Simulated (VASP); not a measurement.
A run of VASP 6.6.1 is set up as follows.

File INCAR:

```
SYSTEM = Sr2Hg
PREC = Accurate ; ENCUT = 500
EDIFF = 1E-6 ; ISMEAR = 0
SIGMA = 0.1 ; LREAL = .FALSE.
LASPH = .TRUE. ; NELM = 120
ALGO = Normal ; ISIF = 2
LWAVE = .FALSE. ; LCHARG = .FALSE.
GGA = PE ; NBANDS = 23
GGA_COMPAT = .FALSE.
```

Contents of KPOINTS:

```
Automatic mesh
0
G
  10 10 10
  0 0 0
```

The input POSCAR:

```
Sr2Hg
1.0
    0.0000000000      3.9868169461      3.9868169461
    3.9868169461      0.0000000000      3.9868169461
    3.9868169461      3.9868169461      0.0000000000
Sr Hg
2 1
Direct
    0.2500000000      0.2500000000      0.2500000000
    0.7500000000      0.7500000000      0.7500000000
    0.0000000000      0.0000000000      0.0000000000
```

Potentials or basis: VASP PAW PBE potentials, release 64 (Sr_sv, Hg).

Run with:

```sh
$ cat potpaw_PBE.64/Sr_sv/POTCAR potpaw_PBE.64/Hg/POTCAR > POTCAR
$ mpirun -np 1 vasp_std > vasp.out
```

**Question.** Predict the pressure.

**Answer.** 0.0 GPa.

**Question.** Predict the band gap on the k mesh.

**Answer.** Zero (bands 16 and 17 overlap by 0.57 eV).

Caveat: spin-orbit coupling is left out, which moves the levels of the heavy elements.

The PBE single point behind this (3 atoms in its input) took 2.1 min of wall time on one MPI rank of Intel Xeon (Emerald Rapids). The host was shared, so the time is rough.
